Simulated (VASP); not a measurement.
# Al3N2 (P2_1/m) in VASP: relaxation of cell and atoms with PBE

Aim: the relaxation of cell and atoms of Al3N2 with PBE.

Everything below comes from runs of VASP 6.6.1. Logs are shortened: lines on timing, memory, paths and dates and some standing lists are left out, and cuts for length are marked.

## 1. The cell of the first run

It takes space group P2_1/m (No. 11, monoclinic). Conventional cell: a = 5.264 Å, b = 2.781 Å, c = 7.938 Å, α = 90.00°, β = 95.54°, γ = 90.00°. Within 2.6 Å of Al (site symmetry m) lie 1 N at 1.97 Å. Al (site symmetry m) has 4 N at 1.96 to 2.01 Å and 5 Al at 2.68 to 2.78 Å within 2.8 Å. Al (site symmetry m) has 5 N at 1.96 to 2.01 Å and 6 Al at 2.68 to 2.80 Å within 2.9 Å. N (site symmetry m) has 5 Al at 1.97 to 2.01 Å within 2.6 Å. N (site symmetry m) has 5 Al at 1.96 to 2.01 Å within 2.6 Å.

## 2. Relaxation of cell and atoms, PBE

INCAR reads:

```
SYSTEM = Al3N2
  PREC = Accurate
  ENCUT = 600
  EDIFF = 1E-7
  ISMEAR = 0
  SIGMA = 0.1
  LREAL = .FALSE.
  LASPH = .TRUE.
  NELM = 120
  ALGO = Normal
  ISIF = 3
  LWAVE = .FALSE.
  LCHARG = .FALSE.
  GGA = PE
  IBRION = 2
  NSW = 100
  EDIFFG = -0.01
  GGA_COMPAT = .FALSE.
  NELMIN = 4
```

KPOINTS reads:

```
regular mesh
0
G
  8 14 6
  0 0 0
```

POSCAR reads:

```
Al3N2
1.0
    5.2637502438      0.0000000000      0.0000000000
    0.0000000000      2.7811990403      0.0000000000
   -0.7665201454      0.0000000000      7.9007604876
Al N
6 4
Direct
    0.7536847355      0.2500000000      0.9710817116
    0.2463152645      0.7500000000      0.0289182884
    0.4061499214      0.7500000000      0.7116897771
    0.8998664152      0.7500000000      0.6317480689
    0.5938500786      0.2500000000      0.2883102229
    0.1001335848      0.2500000000      0.3682519311
    0.3182755558      0.7500000000      0.2775443712
    0.8276002520      0.7500000000      0.3850605638
    0.1723997480      0.2500000000      0.6149394362
    0.6817244442      0.2500000000      0.7224556288
```

Potentials or basis: VASP PAW PBE potentials, release 64 (Al, N).

The run is started by

```
$ cat potpaw_PBE.64/Al/POTCAR potpaw_PBE.64/N/POTCAR > POTCAR
$ mpirun -np 1 vasp_std > vasp.out
```

OUTCAR:

```text
SYSTEM = Al3N2
   PREC = Accurate
   ENCUT = 600
   EDIFF = 1E-7
   ISMEAR = 0
   LREAL = .FALSE.
   LASPH = .TRUE.
   NELM = 120
   ISIF = 3
   GGA = PE
   IBRION = 2
   NSW = 100
   EDIFFG = -0.01
   NELMIN = 4

 ion  position               nearest neighbor table
   1  0.754  0.250  0.971-  10 1.97   5 2.73   2 2.94   2 2.94   3 2.97   3 2.97   2 3.08   2 3.08
                             4 3.19   4 3.19
   2  0.246  0.750  0.029-   7 1.97   3 2.73   1 2.94   1 2.94   5 2.97   5 2.97   1 3.08   1 3.08
                             6 3.19   6 3.19
   3  0.406  0.750  0.712-   9 1.96   9 1.96  10 2.01  10 2.01   4 2.68   2 2.73   4 2.73   1 2.97
                             1 2.97   6 3.33   6 3.33
   4  0.900  0.750  0.632-   8 1.96  10 1.98  10 1.98   9 2.01   9 2.01   3 2.68   3 2.73   6 2.80
                             6 2.80   1 3.19   1 3.19   5 3.33   5 3.33
   5  0.594  0.250  0.288-   8 1.96   8 1.96   7 2.01   7 2.01   6 2.68   1 2.73   6 2.73   2 2.97
                             2 2.97   4 3.33   4 3.33
   6  0.100  0.250  0.368-   9 1.96   7 1.98   7 1.98   8 2.01   8 2.01   5 2.68   5 2.73   4 2.80
                             4 2.80   2 3.19   2 3.19   3 3.33   3 3.33
   7  0.318  0.750  0.278-   2 1.97   6 1.98   6 1.98   5 2.01   5 2.01
   8  0.828  0.750  0.385-   4 1.96   5 1.96   5 1.96   6 2.01   6 2.01
   9  0.172  0.250  0.615-   6 1.96   3 1.96   3 1.96   4 2.01   4 2.01
  10  0.682  0.250  0.722-   1 1.97   4 1.98   4 1.98   3 2.01   3 2.01

  LATTYP: Found a simple monoclinic cell.
 ALAT       =     5.2637502438
 B/A-ratio  =     0.5283683517
 C/A-ratio  =     1.5080230556
 COS(beta)  =    -0.0965651273

  Lattice vectors:

 A1 = (   5.2637502438,   0.0000000000,   0.0000000000)
 A2 = (   0.0000000000,   2.7811990403,   0.0000000000)
 A3 = (  -0.7665201454,   0.0000000000,   7.9007604876)

Analysis of symmetry for initial positions (statically):
=====================================================================
 Subroutine PRICEL returns:
 Original cell was already a primitive cell.

 Routine SETGRP: Setting up the symmetry group for a
 simple monoclinic supercell.

 Subroutine GETGRP returns: Found  4 space group operations
 (whereof  2 operations were pure point group operations)
 out of a pool of  4 trial point group operations.

The static configuration has the point symmetry S_2 .
 The point group associated with its full space group is C_2h.

Analysis of symmetry for dynamics (positions and initial velocities):
=====================================================================
 Subroutine PRICEL returns:
 Original cell was already a primitive cell.

 Routine SETGRP: Setting up the symmetry group for a
 simple monoclinic supercell.

 Subroutine GETGRP returns: Found  4 space group operations
 (whereof  2 operations were pure point group operations)
 out of a pool of  4 trial point group operations.

The dynamic configuration has the point symmetry S_2 .
 The point group associated with its full space group is C_2h.

 Subroutine INISYM returns: Found  4 space group operations
 (whereof  2 operations are pure point group operations),
 and found     1 'primitive' translations

----------------------------------------------------------------------------------------

                                     Primitive cell

  volume of cell :     115.6635

  direct lattice vectors                    reciprocal lattice vectors
     5.263750244  0.000000000  0.000000000     0.189978619  0.000000000  0.018431446
     0.000000000  2.781199040  0.000000000     0.000000000  0.359557150  0.000000000
    -0.766520145  0.000000000  7.900760488     0.000000000  0.000000000  0.126570094

  length of vectors
     5.263750244  2.781199040  7.937856727     0.190870620  0.359557150  0.126570094

  position of ions in fractional coordinates (direct lattice)
     0.753684736  0.250000000  0.971081712
     0.246315264  0.750000000  0.028918288
     0.406149921  0.750000000  0.711689777
     0.899866415  0.750000000  0.631748069
     0.593850079  0.250000000  0.288310223
     0.100133585  0.250000000  0.368251931
     0.318275556  0.750000000  0.277544371
     0.827600252  0.750000000  0.385060564
     0.172399748  0.250000000  0.614939436
[... 27 lines left out ...]
     0.000000000  0.025682654  0.000000000     0.000000000  0.071428571  0.000000000
     0.000000000  0.000000000  0.021095016     0.000000000  0.000000000  0.166666667

  Length of vectors
     0.023858828  0.025682654  0.021095016

  Shift w.r.t. Gamma in fractional coordinates (k-lattice)
     0.000000000  0.000000000  0.000000000

 Subroutine IBZKPT returns following result:
 ===========================================

 Found    208 irreducible k-points:

 Following reciprocal coordinates:
            Coordinates               Weight
  0.000000  0.000000  0.000000      1.000000
  0.125000  0.000000 -0.000000      2.000000
  0.250000  0.000000 -0.000000      2.000000
  0.375000  0.000000 -0.000000      2.000000
  0.500000  0.000000 -0.000000      1.000000
  0.000000  0.071429  0.000000      2.000000
[... 16 lines left out ...]
  0.250000  0.285714 -0.000000      4.000000
  0.375000  0.285714 -0.000000      4.000000
 [... further k-points ...]
   k-points           NKPTS =    208   k-points in BZ     NKDIM =    208   number of bands    NBANDS=     25
   number of dos      NEDOS =    301   number of ions     NIONS =     10
   total plane-waves  NPLWV =  64512
   dimension x,y,z NGX =    42 NGY =   24 NGZ =   64
   dimension x,y,z NGXF=    84 NGYF=   48 NGZF=  128
   ions per type =               6   4
   NGX,Y,Z   is equivalent  to a cutoff of  13.26, 14.35, 13.40 a.u.
   NGXF,Y,Z  is equivalent  to a cutoff of  26.53, 28.69, 26.81 a.u.
 SYSTEM =  Al3N2
   PREC   = accura    normal or accurate (medium, high low for compatibility)
   ISTART =      0    job   : 0-new  1-cont  2-samecut
   ICHARG =      2    charge: 1-file 2-atom 10-const
   ISPIN  =      1    spin polarized calculation?
   LNONCOLLINEAR =      F non collinear calculations
   LSORBIT =      F    spin-orbit coupling
   LASPH  =      T    aspherical Exc in radial PAW
   ENCUT  =  600.0 eV  44.10 Ry    6.64 a.u.  10.51  5.55 15.85*2*pi/ulx,y,z
   NELM   =    120;   NELMIN=  4; NELMDL= -5     # of ELM steps
   EDIFF  = 0.1E-06   stopping-criterion for ELM
   LREAL  =      F    real-space projection
   EDIFFG = -.1E-01   stopping-criterion for IOM
   NSW    =    100    number of steps for IOM
   IBRION =      2    ionic relax: 0-MD 1-quasi-New 2-CG
   NFREE  =      1    steps in history (QN), initial steepest desc. (CG)
   ISIF   =      3    stress and relaxation
   ISYM   =      2    0-nonsym 1-usesym 2-fastsym
   POTIM  = 0.5000    time-step for ionic-motion
   TEBEG  =    0.0;   TEEND  =   0.0 temperature during run
   PSTRESS=    0.0 pullay stress
   NELECT =      38.0000    total number of electrons
   NUPDOWN=      -1.0000    fix difference up-down
   EMIN   =  10.00;   EMAX   =-10.00  energy-range for DOS
   EFERMI =   0.00;   METHOD = LEGACY
   ISMEAR =     0;   SIGMA  =   0.10  broadening in eV -4-tet -1-fermi 0-gaus
   EFERMI_NEDOS =   21; number of points for ismear=-14 and -15
   IALGO  =     38    algorithm
   IMIX   =      4    mixing-type and parameters
     AMIX     =   0.40;   BMIX     =  1.00
     AMIX_MAG =   1.60;   BMIX_MAG =  1.00
  volume/ion in A,a.u.               =      11.57        78.05
  Fermi-wavevector in a.u.,A,eV,Ry     =   1.129633  2.134696 17.361989  1.276070
  Thomas-Fermi vector in A             =   2.266327
   LORBIT       =      0    0 simple, 1 ext, 2 COOP (PROOUT), +10 PAW based schemes
   GGA     = PE    functional components
   LHFCALC =     F    Hartree Fock is set to
   AEXX    =    0.0000 exact exchange contribution
   IVDW    =     0    specifies the selected vdW correction
   LEPSILON=     F    determine dielectric tensor
   LRPA    =     F    only Hartree local field effects (RPA)
 conjugate gradient relaxation of ions
 non-spin polarized calculation
 Gauss-broadening in eV      SIGMA  =   0.10
  energy-cutoff  :      600.00
  volume of cell :      115.66
 maximum number of plane-waves:      3890
   NGX = 21   NGY = 11   NGZ = 31

--------------------------------------- Ionic step        1  -------------------------------------------

 number of electron      38.0000002 magnetization

 Free energy of the ion-electron system (eV)
  ---------------------------------------------------
  ext. energy  EPLUGINS =         0.00000000
  ---------------------------------------------------
  free energy    TOTEN  =       -63.18767684 eV

  energy without entropy =      -63.18111692  energy(sigma->0) =      -63.18439688

------------------------ aborting loop because EDIFF is reached ----------------------------------------

  FORCE on cell =-STRESS in cart. coord.  units (eV):
  Direction    XX          YY          ZZ          XY          YZ          ZX
  --------------------------------------------------------------------------------------
  -------------------------------------------------------------------------------------
  Total        0.2629311     -0.2183851     -0.3741113      0.0000000      0.0000000      0.2939008
  in kB        3.6421371     -3.0250832     -5.1822117      0.0000000      0.0000000      4.0711309
  external PRESSURE =      -1.5217193 kB  Pullay stress =       0.0000000 kB
[... 113 lines left out ...]
  FREE ENERGIE OF THE ION-ELECTRON SYSTEM (eV)
  ---------------------------------------------------
  free  energy   TOTEN  =       -63.1936091989 eV

  energy  without entropy=      -63.1875040277  energy(sigma->0) =      -63.19055661

[... ionic steps 4 to 7 ...]

--------------------------------------- Ionic step        8  -------------------------------------------

 number of electron      38.0000002 magnetization

------------------------ aborting loop because EDIFF is reached ----------------------------------------
[... 83 lines left out ...]
--------------------------------------- Ionic step       10  -------------------------------------------

 number of electron      38.0000001 magnetization

 Free energy of the ion-electron system (eV)
  ---------------------------------------------------
  ext. energy  EPLUGINS =         0.00000000
  ---------------------------------------------------
  free energy    TOTEN  =       -63.19858274 eV

  energy without entropy =      -63.19247157  energy(sigma->0) =      -63.19552716

 E-fermi :   8.6375     XC(G=0): -10.8049

 val. band max:        8.6353753548   @ k =   0.3750   0.0714  -0.0000
 cond. band min:       8.6397644382   @ k =  -0.1250   0.3571   0.1667
 fundamental gap:      0.0043890834
 Fermi energy:         8.6374967559

 k-point     1 :       0.0000    0.0000    0.0000
  band No.  band energies     occupation
      1      -9.2958      2.00000
      2      -8.3070      2.00000
      3      -7.2260      2.00000
      4      -6.8721      2.00000
      5      -0.6739      2.00000
      6      -0.0726      2.00000
[... 661 lines left out ...]
     24      12.9729      0.00000
     25      13.2861      0.00000

 [... further k-points ...]
[... 5 lines left out ...]
  --------------------------------------------------------------------------------------
  -------------------------------------------------------------------------------------
  Total       -0.0076186      0.0077454     -0.0029551      0.0000000      0.0000000      0.0225802
  in kB       -0.1058142      0.1075752     -0.0410431      0.0000000      0.0000000      0.3136162
  external PRESSURE =      -0.0130940 kB  Pullay stress =       0.0000000 kB
[... 25 lines left out ...]
  FREE ENERGIE OF THE ION-ELECTRON SYSTEM (eV)
  ---------------------------------------------------
  free  energy   TOTEN  =       -63.1985827405 eV

  energy  without entropy=      -63.1924715705  energy(sigma->0) =      -63.19552716

 reached required accuracy - stopping structural energy minimisation
```

It took 1.7 h on 1 thread of Intel Xeon 8259CL, shared host; peak memory 0.66 GiB.

What came out:

- Free energy: -63.1986 eV
- Relaxed volume: 11.54 Å³/atom
- Relaxed cell: a = 5.269 Å, b = 2.780 Å, c = 7.910 Å, α = 90.00°, β = 95.38°, γ = 90.00°
- Space group after relaxing (to 0.1 Å): P2_1/m (No. 11)
- Energy gained by relaxing: 1.1 meV/atom
- Ionic steps: 10
- Pressure after relaxing: 0.0 GPa
- Largest force after relaxing: 0.008 eV/Å
- Band gap on the k mesh: zero (bands 19 and 20 overlap by 2.57 eV)

Forces in eV/Å, atoms in the order of the input:
```
Al  -0.002  0.000 -0.005
Al   0.002  0.000  0.005
Al   0.006  0.000  0.003
Al   0.007  0.000  0.001
Al  -0.006  0.000 -0.003
Al  -0.007  0.000 -0.001
N    0.001  0.000 -0.005
N   -0.008  0.000  0.001
N    0.008  0.000 -0.001
N   -0.001  0.000  0.005
```

The path:
```csv
step,energy change (eV),largest force (eV/Å),pressure (GPa),volume (Å³)
1,0.0000,0.1789,-0.15,115.66
2,-0.0053,0.1407,0.06,115.48
3,-0.0059,0.1587,0.16,115.39
4,-0.0092,0.0622,-0.06,115.45
5,-0.0094,0.0462,-0.13,115.47
6,-0.0102,0.0329,0.05,115.33
7,-0.0103,0.0432,0.10,115.28
8,-0.0107,0.0275,0.02,115.34
9,-0.0108,0.0244,-0.04,115.38
10,-0.0109,0.0080,0.00,115.36
```

Final structure:
```yaml
crystal:
  lattice:
    - [5.26937, 0.00000, 0.00850]
    - [0.00000, 2.77979, 0.00000]
    - [-0.75456, 0.00000, 7.87414]
  atoms:
    - { symbol: Al, position: [0.76108, 0.25000, 0.97208] }
    - { symbol: Al, position: [0.23892, 0.75000, 0.02792] }
    - { symbol: Al, position: [0.40541, 0.75000, 0.71246] }
    - { symbol: Al, position: [0.90073, 0.75000, 0.63275] }
    - { symbol: Al, position: [0.59459, 0.25000, 0.28754] }
    - { symbol: Al, position: [0.09927, 0.25000, 0.36725] }
    - { symbol: N, position: [0.31802, 0.75000, 0.27564] }
    - { symbol: N, position: [0.82728, 0.75000, 0.38539] }
    - { symbol: N, position: [0.17272, 0.25000, 0.61461] }
    - { symbol: N, position: [0.68198, 0.25000, 0.72436] }
```
